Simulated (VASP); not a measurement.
# MgO (P6_3/mmc) in VASP: single point with HF

Aim: the single point of MgO with HF.

Everything below comes from runs of VASP 6.6.1. Logs are shortened: lines on timing, memory, paths and dates and some standing lists are left out, and cuts for length are marked.

### Step 1. The cell of the first run

It takes space group P6_3/mmc (No. 194, hexagonal). The conventional cell has a = 2.923 Å, b = 2.923 Å, c = 5.092 Å, α = 90.00°, β = 90.00°, γ = 120.00°. Within 2.8 Å of Mg (site symmetry -3m) lie 6 O at 2.11 Å and 2 Mg at 2.55 Å. Within 2.8 Å of O (site symmetry -6m2) lie 6 Mg at 2.11 Å.

### Step 2. Single point, HF

POSCAR

```
MgO
1.0
    2.9230552965      0.0000000000      0.0000000000
   -1.4615276483      2.5314401435      0.0000000000
    0.0000000000      0.0000000000      5.0921016501
Mg O
2 2
Direct
    0.0000000000      0.0000000000      0.0000000000
    0.0000000000      0.0000000000      0.5000000000
    0.3333333333      0.6666666667      0.2500000000
    0.6666666667      0.3333333333      0.7500000000
```

INCAR.step1

```
PREC     = Accurate       # precision mode
ENCUT    = 640            # plane-wave cutoff, eV
EDIFF    = 1E-5           # SCF threshold, eV
ISMEAR   = 0              # smearing method
SIGMA    = 0.01           # smearing width, eV
LREAL    = False          # projectors in reciprocal space
LASPH    = True           # aspherical terms in the spheres
NELM     = 120            # most SCF steps
ALGO     = Normal         # electronic algorithm
ISIF     = 2              # what is computed and relaxed
LWAVE    = True           # write WAVECAR
LCHARG   = False          # write CHGCAR
GGA      = PE             # functional
NBANDS   = 16             # bands
GGA_COMPAT= False        
KPAR     = 8
```

INCAR.step2

```
PREC     = Accurate       # precision mode
ENCUT    = 640            # plane-wave cutoff, eV
EDIFF    = 1E-6           # SCF threshold, eV
ISMEAR   = 0              # smearing method
SIGMA    = 0.01           # smearing width, eV
LREAL    = False          # projectors in reciprocal space
LASPH    = True           # aspherical terms in the spheres
NELM     = 120            # most SCF steps
ALGO     = Normal         # electronic algorithm
ISIF     = 2              # what is computed and relaxed
LWAVE    = False          # write WAVECAR
LCHARG   = False          # write CHGCAR
GGA      = PE             # functional
LHFCALC  = True           # exact exchange
AEXX     = 1.0            # exact-exchange fraction
ALDAC    = 0.0          
AGGAC    = 0.0          
PRECFOCK = Normal       
ISTART   = 1            
NBANDS   = 16             # bands
GGA_COMPAT= False        
KPAR     = 8
```

KPOINTS

```
Automatic mesh
0
Gamma
  9 9 4
```

Potentials or basis: VASP PAW PBE potentials, release 64 (Mg, O).

Command:

```
$ cat potpaw_PBE.64/Mg/POTCAR potpaw_PBE.64/O/POTCAR > POTCAR
$ cp INCAR.step1 INCAR
$ mpirun -np 8 vasp_std > vasp.out
$ cp INCAR.step2 INCAR
$ mpirun -np 8 vasp_std > vasp.out
```

OUTCAR:

```text
PREC = Accurate
   ENCUT = 640
   EDIFF = 1E-6
   ISMEAR = 0
   LREAL = False
   LASPH = True
   NELM = 120
   ISIF = 2
   GGA = PE
   LHFCALC = True
   AEXX = 1.0
   PRECFOCK = Normal
   ISTART = 1

 ion  position               nearest neighbor table
   1  0.000  0.000  0.000-   3 2.11   4 2.11   4 2.11   3 2.11   4 2.11   3 2.11   2 2.55   2 2.55

   2  0.000  0.000  0.500-   3 2.11   4 2.11   4 2.11   3 2.11   4 2.11   3 2.11   1 2.55   1 2.55

   3  0.333  0.667  0.250-   1 2.11   2 2.11   1 2.11   2 2.11   1 2.11   2 2.11
   4  0.667  0.333  0.750-   1 2.11   2 2.11   1 2.11   2 2.11   1 2.11   2 2.11

  LATTYP: Found a hexagonal cell.
 ALAT       =     2.9230552965
 C/A-ratio  =     1.7420476637

  Lattice vectors:

 A1 = (   2.9230552965,   0.0000000000,   0.0000000000)
 A2 = (  -1.4615276483,   2.5314401435,   0.0000000000)
 A3 = (   0.0000000000,   0.0000000000,   5.0921016501)

Analysis of symmetry for initial positions (statically):
=====================================================================
 Subroutine PRICEL returns:
 Original cell was already a primitive cell.

 Routine SETGRP: Setting up the symmetry group for a
 hexagonal supercell.

 Subroutine GETGRP returns: Found 24 space group operations
 (whereof 12 operations were pure point group operations)
 out of a pool of 24 trial point group operations.

The static configuration has the point symmetry D_3d.
 The point group associated with its full space group is D_6h.

Analysis of symmetry for dynamics (positions and initial velocities):
=====================================================================
 Subroutine PRICEL returns:
 Original cell was already a primitive cell.

 Routine SETGRP: Setting up the symmetry group for a
 hexagonal supercell.

 Subroutine GETGRP returns: Found 24 space group operations
 (whereof 12 operations were pure point group operations)
 out of a pool of 24 trial point group operations.

The dynamic configuration has the point symmetry D_3d.
 The point group associated with its full space group is D_6h.

 Subroutine INISYM returns: Found 24 space group operations
 (whereof 12 operations are pure point group operations),
 and found     1 'primitive' translations

----------------------------------------------------------------------------------------

                                     Primitive cell

  volume of cell :      37.6792

  direct lattice vectors                    reciprocal lattice vectors
     2.923055296  0.000000000  0.000000000     0.342107794  0.197516027  0.000000000
    -1.461527648  2.531440143  0.000000000     0.000000000  0.395032054  0.000000000
     0.000000000  0.000000000  5.092101650     0.000000000  0.000000000  0.196382568

  length of vectors
     2.923055296  2.923055297  5.092101650     0.395032054  0.395032054  0.196382568

  position of ions in fractional coordinates (direct lattice)
     0.000000000  0.000000000  0.000000000
     0.000000000  0.000000000  0.500000000
     0.333333333  0.666666667  0.250000000
     0.666666667  0.333333333  0.750000000

  ion indices of the primitive-cell ions
   primitive index   ion index
                 1           1
                 2           2
                 3           3
                 4           4

----------------------------------------------------------------------------------------

 KPOINTS: Automatic mesh

Automatic generation of k-mesh.
 Grid dimensions read from file:
 generate k-points for:    9    9    4

 Generating k-lattice:

  Cartesian coordinates                     Fractional coordinates (reciprocal lattice)
     0.038011977  0.021946225  0.000000000     0.111111111  0.000000000  0.000000000
     0.000000000  0.043892450  0.000000000     0.000000000  0.111111111  0.000000000
     0.000000000  0.000000000  0.049095642     0.000000000  0.000000000  0.250000000

  Length of vectors
     0.043892450  0.043892450  0.049095642

  Shift w.r.t. Gamma in fractional coordinates (k-lattice)
     0.000000000  0.000000000  0.000000000

 Subroutine IBZKPT returns following result:
 ===========================================

 Found     36 irreducible k-points:

 Following reciprocal coordinates:
            Coordinates               Weight
  0.000000  0.000000  0.000000      1.000000
  0.111111 -0.000000  0.000000      6.000000
  0.222222  0.000000  0.000000      6.000000
  0.333333 -0.000000  0.000000      6.000000
  0.444444  0.000000  0.000000      6.000000
  0.111111  0.111111  0.000000      6.000000
[... 16 lines left out ...]
  0.333333  0.222222  0.250000     24.000000
  0.333333  0.333333  0.250000      4.000000
 [... further k-points ...]
   k-points           NKPTS =     36   k-points in BZ     NKDIM =    324   number of bands    NBANDS=     16
   number of dos      NEDOS =    301   number of ions     NIONS =      4
   total plane-waves  NPLWV =  24192
   dimension x,y,z NGX =    24 NGY =   24 NGZ =   42
   dimension x,y,z NGXF=    48 NGYF=   48 NGZF=   84
   ions per type =               2   2
   NGX,Y,Z   is equivalent  to a cutoff of  13.65, 13.65, 13.71 a.u.
   NGXF,Y,Z  is equivalent  to a cutoff of  27.30, 27.30, 27.42 a.u.
 SYSTEM =  unknown system
   PREC   = accura    normal or accurate (medium, high low for compatibility)
   ISTART =      1    job   : 0-new  1-cont  2-samecut
   ICHARG =      0    charge: 1-file 2-atom 10-const
   ISPIN  =      1    spin polarized calculation?
   LNONCOLLINEAR =      F non collinear calculations
   LSORBIT =      F    spin-orbit coupling
   LASPH  =      T    aspherical Exc in radial PAW
   ENCUT  =  640.0 eV  47.04 Ry    6.86 a.u.   6.03  6.03 10.50*2*pi/ulx,y,z
   NELM   =    120;   NELMIN=  2; NELMDL=  0     # of ELM steps
   EDIFF  = 0.1E-05   stopping-criterion for ELM
   LREAL  =      F    real-space projection
   EDIFFG = 0.1E-04   stopping-criterion for IOM
   NSW    =      0    number of steps for IOM
   IBRION =     -1    ionic relax: 0-MD 1-quasi-New 2-CG
   NFREE  =      0    steps in history (QN), initial steepest desc. (CG)
   ISIF   =      2    stress and relaxation
   ISYM   =      3    0-nonsym 1-usesym 2-fastsym
   POTIM  = 0.5000    time-step for ionic-motion
   TEBEG  =    0.0;   TEEND  =   0.0 temperature during run
   PSTRESS=    0.0 pullay stress
   NELECT =      16.0000    total number of electrons
   NUPDOWN=      -1.0000    fix difference up-down
   EMIN   =  10.00;   EMAX   =-10.00  energy-range for DOS
   EFERMI =   0.00;   METHOD = LEGACY
   ISMEAR =     0;   SIGMA  =   0.01  broadening in eV -4-tet -1-fermi 0-gaus
   EFERMI_NEDOS =   21; number of points for ismear=-14 and -15
   IALGO  =     38    algorithm
   IMIX   =      1    mixing-type and parameters
     AMIX     =   0.40;   BMIX     =  1.00
     AMIX_MAG =   1.60;   BMIX_MAG =  1.00
  volume/ion in A,a.u.               =       9.42        63.57
  Fermi-wavevector in a.u.,A,eV,Ry     =   1.230498  2.325304 20.600925  1.514125
  Thomas-Fermi vector in A             =   2.365344
   LORBIT       =      0    0 simple, 1 ext, 2 COOP (PROOUT), +10 PAW based schemes
   GGA     = PE    functional components
   LHFCALC =     T    Hartree Fock is set to
   PRECFOCK=normal    Normal, Fast or Accurate (Low or Medium for compatibility)
   ENCUT4O =  -1.0   cutoff for four orbital integrals eV
   NKREDX  =     1    reduce k-point grid by
   NKREDY  =     1    reduce k-point grid by
   NKREDZ  =     1    reduce k-point grid by
   AEXX    =    1.0000 exact exchange contribution
   HFSCREEN=    0.0000 screening length (either q_TF or 0.3 A-1)
   HFSCREENC=   0.0000 screening length for correlation (either q_TF or 0.3 A-1)
   ENCUTFOCK=  -1.0 apply spherical cutoff to Coloumb kernel
   IVDW    =     0    specifies the selected vdW correction
   LEPSILON=     F    determine dielectric tensor
   LRPA    =     F    only Hartree local field effects (RPA)
 non-spin polarized calculation
 Gauss-broadening in eV      SIGMA  =   0.01
  energy-cutoff  :      640.00
  volume of cell :       37.68
 maximum number of plane-waves:      1407
  NGX = 20; NGY = 20; NGZ = 36

 number of electron      15.9999994 magnetization

 Free energy of the ion-electron system (eV)
  ---------------------------------------------------
  ext. energy  EPLUGINS =         0.00000000
  ---------------------------------------------------
  free energy    TOTEN  =       -42.72956398 eV

  energy without entropy =      -42.72956398  energy(sigma->0) =      -42.72956398

 E-fermi :  -2.0668     XC(G=0):   0.0000

 val. band max:       -2.1424947261   @ k =   0.0000   0.0000   0.0000
 cond. band min:      13.0215077138   @ k =   0.0000   0.0000   0.0000
 fundamental gap:     15.1640024399
 Fermi energy:        -2.0667764549

 k-point     1 :       0.0000    0.0000    0.0000
  band No.  band energies     occupation
      1     -25.5199      2.00000
      2     -24.2389      2.00000
      3      -8.0357      2.00000
      4      -2.8244      2.00000
      5      -2.8244      2.00000
      6      -2.6078      2.00000
[... 8 lines left out ...]
     15      26.8624      0.00000
     16      26.8624      0.00000

 k-point     2 :       0.1111   -0.0000    0.0000
  band No.  band energies     occupation
      1     -25.3765      2.00000
      2     -24.1668      2.00000
      3      -7.8126      2.00000
      4      -3.4090      2.00000
      5      -2.9445      2.00000
      6      -2.8662      2.00000
[... 8 lines left out ...]
     15      26.7781      0.00000
     16      26.9625      0.00000

 k-point     3 :       0.2222    0.0000    0.0000
  band No.  band energies     occupation
      1     -24.9877      2.00000
      2     -23.9852      2.00000
      3      -7.1892      2.00000
      4      -4.8458      2.00000
      5      -4.3484      2.00000
      6      -3.2359      2.00000
[... 8 lines left out ...]
     15      26.6962      0.00000
     16      27.4670      0.00000
[... 362 lines left out ...]
 k-point    23 :       0.3333    0.2222    0.2500
  band No.  band energies     occupation
      1     -23.8660      2.00000
      2     -23.7052      2.00000
      3      -6.9442      2.00000
      4      -6.4899      2.00000
      5      -5.2831      2.00000
      6      -4.6645      2.00000
[... 8 lines left out ...]
     15      24.2785      0.00000
     16      28.2197      0.00000

 k-point    24 :       0.3333    0.3333    0.2500
  band No.  band energies     occupation
      1     -23.7181      2.00000
      2     -23.7181      2.00000
      3      -6.3696      2.00000
      4      -6.1811      2.00000
      5      -6.1811      2.00000
      6      -5.2708      2.00000
[... 8 lines left out ...]
     15      24.4459      0.00000
     16      28.3582      0.00000

 [... further k-points ...]

------------------------ aborting loop because EDIFF is reached ----------------------------------------

  FORCE on cell =-STRESS in cart. coord.  units (eV):
  Direction    XX          YY          ZZ          XY          YZ          ZX
  --------------------------------------------------------------------------------------
  -------------------------------------------------------------------------------------
  Total       -0.4482187     -0.4482187     -0.9206497      0.0000000      0.0000000      0.0000000
  in kB      -19.0589418    -19.0589418    -39.1474290      0.0000000      0.0000000      0.0000000
  external PRESSURE =     -25.7551042 kB  Pullay stress =       0.0000000 kB

 VOLUME and BASIS-vectors are now :
 -----------------------------------------------------------------------------
  energy-cutoff  :      640.00
  volume of cell :       37.68
      direct lattice vectors                 reciprocal lattice vectors
     2.923055296  0.000000000  0.000000000     0.342107794  0.197516027  0.000000000
    -1.461527648  2.531440143  0.000000000     0.000000000  0.395032054  0.000000000
     0.000000000  0.000000000  5.092101650     0.000000000  0.000000000  0.196382568

 POSITION                                       TOTAL-FORCE (eV/Angst)
 -----------------------------------------------------------------------------------
      0.00000      0.00000      0.00000         0.000000      0.000000     -0.000000
      0.00000      0.00000      2.54605         0.000000      0.000000     -0.000000
     -0.00000      1.68763      1.27303         0.000000      0.000000      0.000000
      1.46153      0.84381      3.81908        -0.000000      0.000000     -0.000000
 -----------------------------------------------------------------------------------
    total drift:                                0.000000      0.000000      0.000000

  FREE ENERGIE OF THE ION-ELECTRON SYSTEM (eV)
  ---------------------------------------------------
  free  energy   TOTEN  =       -42.7295639827 eV

  energy  without entropy=      -42.7295639827  energy(sigma->0) =      -42.72956398
```

Wall time 43 min (8 MPI ranks of Intel Xeon Platinum 8259CL at 2.50GHz (Skylake/Cascade Lake), shared host); peak memory 0.23 GiB.

Results:

```yaml
Free_energy: -42.7296 eV
Pressure: -2.6 GPa
Band_gap_on_the_k_mesh: 15.16 eV
```

Levels at points of the mesh, in eV from the valence-band top:
```tsv
k point	band 6	band 7	band 8	band 9	band 10	band 11
(0.00, 0.00, 0.00)	-0.47	0.00	0.00	15.16	19.11	24.28
(0.00, 0.00, 0.50)	-0.35	-0.35	-0.35	17.97	17.97	23.55
```

Caveat: the PAW data sets were made with another functional, which shifts forces and pressure a little.
